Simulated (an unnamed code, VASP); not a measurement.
Two plane-wave programs on SiO2

Contents of INCAR:

```
  ALGO = Normal
  EDIFF = 1E-7
  EDIFFG = -0.01
  ENCUT = 600
  GGA = PE
  GGA_COMPAT = F
  IBRION = 2
  ISIF = 3
  ISMEAR = 0
  LASPH = T
  LCHARG = F
  LREAL = F
  LWAVE = F
  NELM = 120
  NELMIN = 4
  NSW = 100
  PREC = Accurate
  SIGMA = 0.02
```

File KPOINTS:

```
k-points
0
Gamma
  6 6 4
```

The input POSCAR:

```
SiO2
1.0
    4.3705683303     -2.5737406096      0.0000000000
    4.3705683303      2.5737406096      0.0000000000
   -2.8752752760      0.0000000000      8.3576395023
Si O
4 8
Direct
    0.6484358233      0.1015878303      0.3758797820
    0.1015878303      0.6484358233      0.8758797820
    0.2680791679      0.7311138048      0.2506862643
    0.7311138048      0.2680791679      0.7506862643
    0.5014216647      0.3823011232      0.2777017965
    0.8269514916      0.9455250554      0.8020507557
    0.2202562361      0.7482174839      0.0635750141
    0.7482174839      0.2202562361      0.5635750141
    0.4053262683      0.9686747018      0.3593058403
    0.9686747018      0.4053262683      0.8593058403
    0.9455250554      0.8269514916      0.3020507557
    0.3823011232      0.5014216647      0.7777017965
```

Input for the unnamed code:

```yaml
crystal:
  lattice:
    - [4.3705683303, -2.5737406096, 0.0]
    - [4.3705683303, 2.5737406096, 0.0]
    - [-2.875275276, 0.0, 8.3576395023]
  atoms:
    - { symbol: Si, position: [0.6484358233, 0.1015878303, 0.375879782] }
    - { symbol: Si, position: [0.1015878303, 0.6484358233, 0.875879782] }
    - { symbol: Si, position: [0.2680791679, 0.7311138048, 0.2506862643] }
    - { symbol: Si, position: [0.7311138048, 0.2680791679, 0.7506862643] }
    - { symbol: O, position: [0.5014216647, 0.3823011232, 0.2777017965] }
    - { symbol: O, position: [0.8269514916, 0.9455250554, 0.8020507557] }
    - { symbol: O, position: [0.2202562361, 0.7482174839, 0.0635750141] }
    - { symbol: O, position: [0.7482174839, 0.2202562361, 0.5635750141] }
    - { symbol: O, position: [0.4053262683, 0.9686747018, 0.3593058403] }
    - { symbol: O, position: [0.9686747018, 0.4053262683, 0.8593058403] }
    - { symbol: O, position: [0.9455250554, 0.8269514916, 0.3020507557] }
    - { symbol: O, position: [0.3823011232, 0.5014216647, 0.7777017965] }
basis:
  ecutwfc: 420
kpoints:
  mp_grid: { grid: [6, 6, 4] }
hamiltonian:
  xc: pbe
scf:
  occupations: { method: gaussian, width: 0.02 }
output:
  forces: true
  stress: true
  eigenvalues: true
relax:
  adjacent_minimum: "off"
  f_tol: 0.01
  max_steps: 80
  cell: { stress_tol: 0.05 }
```

Change from the starting cell: the structure that the rattled cell fell into.

Alike in both runs: task relaxation of cell and atoms; functional PBE; k mesh 6 × 6 × 4; occupations gaussian, width 0.02 eV; no spin polarisation.

|  | VASP | unnamed code |
| --- | --- | --- |
| version | VASP 6.6.1 | unnamed code |
| potentials or method | VASP PAW PBE potentials, release 64 (Si, O) | scalar-relativistic, plane waves, PAW |
| plane-wave cutoff (eV) | 600 | 420 |
| valence electrons in the cell | 64 | 64 |

|  | VASP | unnamed code | unnamed code less VASP |
| --- | --- | --- | --- |
| gap on the k mesh at the Fermi level, each at its own relaxed structure (eV) | 5.56 | 5.55 | -0.003 |
| relaxed volume (Å³/atom) | 15.67 | 15.68 | +0.006 |
| relaxed length of the cell vector where the two differ most in proportion (Å) | 5.072 | 5.072 | +0.0004 |

Noted on VASP's run: the relaxation stopped at its first step, so nothing moved.

Time and hardware:

|  | unnamed code | VASP |
| --- | --- | --- |
| wall time | 141 s | not given |
| run on | 1 thread | 1 core |
| processor | Arm Neoverse V2 | virtual AMD Turin |
| launch command | `dft run input.yaml --threads 1 --pin off --max-ram 2048MiB --backend cpu --events-out ev --progress --plain --runs-dir out` | `mpirun -np 1 vasp_std > vasp.out` |

Each run was timed once on a host shared with other jobs, which can slow it. The unnamed code's time covers its whole relaxation, of 4 steps. The unnamed code was a development build.
